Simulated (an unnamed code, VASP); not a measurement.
**One calculation of HfO2, two programs**

File POSCAR:

```
HfO2
1.0
    3.2482886094      0.0000000000      0.0000000000
   -1.6241443047      2.8131004546      0.0000000000
    0.0000000000      0.0000000000     29.2760023432
Hf O
1 2
Direct
    0.0000000000      0.0000000000      0.3074190217
    0.3333333333      0.6666666667      0.3399419250
    0.6666666667      0.3333333333      0.2748961184
```

INCAR.step1

```
SYSTEM = HfO2
PREC     = Accurate       ! precision mode
ENCUT    = 520            ! plane-wave cutoff, eV
ISMEAR   = 0              ! smearing method
SIGMA    = 0.01           ! smearing width, eV
LREAL    = .FALSE.        ! projectors in reciprocal space
LASPH    = .TRUE.         ! aspherical terms in the spheres
NELM     = 80             ! most SCF steps
LDIPOL   = .TRUE.       
IDIPOL   = 3            
DIPOL    = 0.5 0.5 0.307
NBANDS   = 18             ! bands
GGA      = PE             ! functional
ALGO     = Normal         ! electronic algorithm
EDIFF    = 1E-4           ! SCF threshold, eV
LWAVE    = .TRUE.         ! write WAVECAR
LCHARG   = .FALSE.        ! write CHGCAR
```

Contents of INCAR.step2:

```
SYSTEM = HfO2
PREC     = Accurate       ! precision mode
ENCUT    = 520            ! plane-wave cutoff, eV
EDIFF    = 1E-6           ! SCF threshold, eV
ISMEAR   = 0              ! smearing method
SIGMA    = 0.01           ! smearing width, eV
LREAL    = .FALSE.        ! projectors in reciprocal space
LASPH    = .TRUE.         ! aspherical terms in the spheres
NELM     = 80             ! most SCF steps
ALGO     = Normal         ! electronic algorithm
ISIF     = 2              ! what is computed and relaxed
LWAVE    = .FALSE.        ! write WAVECAR
LCHARG   = .FALSE.        ! write CHGCAR
LDIPOL   = .TRUE.       
IDIPOL   = 3            
DIPOL    = 0.5 0.5 0.307
METAGGA  = R2SCAN         ! meta-GGA
LMIXTAU  = .TRUE.       
NBANDS   = 18             ! bands
ISTART   = 1
```

KPOINTS

```
Automatic mesh
0
G
  12 12 1
  0 0 0
```

Input for the unnamed code:

```yaml
crystal:
  lattice:
    - [3.2482886094, 0.0, 0.0]
    - [-1.6241443047, 2.8131004546, 0.0]
    - [0.0, 0.0, 29.2760023432]
  atoms:
    - { symbol: Hf, position: [0.0, 0.0, 0.3074190217] }
    - { symbol: O, position: [0.3333333333, 0.6666666667, 0.339941925] }
    - { symbol: O, position: [0.6666666667, 0.3333333333, 0.2748961184] }
  periodic: [true, true, false]
kpoints:
  mp_grid: { grid: [12, 12, 1] }
  band_path:
    path:
      - [0.0, 0.0, 0.0]
      - [0.5, 0.0, 0.0]
      - [0.3333333333, 0.3333333333, 0.0]
      - [0.3, 0.0, 0.0]
      - [0.166667, 0.166667, 0.0]
      - [0.0, 0.5, 0.0]
    npoints: 1
hamiltonian:
  xc: r2scan
scf:
  occupations: { method: fixed }
  n_extra_bands: 4
output:
  forces: true
  stress: true
  eigenvalues: true
```

Change from the starting cell: hydrostatic strain +0.5%.

Alike in both runs: task single point; functional r2SCAN; k mesh 12 × 12 × 1; no spin polarisation.

|  | VASP | unnamed code |
| --- | --- | --- |
| version | VASP 6.6.1 | unnamed code |
| potentials or method | VASP PAW PBE potentials, release 64 (Hf_pv, O) | plane waves, PAW |
| plane-wave cutoff (eV) | 520 | 500 |
| occupations | gaussian, width 0.01 eV | fixed |
| valence electrons in the cell | 22 | 38 |

```tsv
	VASP	unnamed code	unnamed code less VASP
gap on the k mesh at the Fermi level (eV)	5.48	5.47	-0.013
rms of the force components (eV/Å)	0.100	0.000	-0.0995
```

VASP's potentials were made for PBE, not for r2SCAN. Atom by atom the forces differ by 0.100 eV/Å (rms over components). VASP's potentials hold 22 valence electrons a cell and the unnamed code's 38, so a difference there can come from the potentials and not from the codes.

Neither program's run includes spin-orbit coupling.

How long it took:

|  | unnamed code | VASP |
| --- | --- | --- |
| wall time | 15 s | not given |
| run on | 4 threads | 1 core |
| processor | AMD EPYC (Zen 3) | Intel Xeon Platinum 8488C (Sapphire Rapids) |
| launch command | `dft run input.yaml --threads 4 --pin off --max-ram 5529MiB --backend cpu --events-out ev --progress --plain --runs-dir out` | `mpirun -np 1 vasp_std > vasp.out` |

Each run was timed once on a host shared with other jobs, which can slow it. A run may also have computed things that aren't shown. The unnamed code was a development build. These times show the scale of the cost.
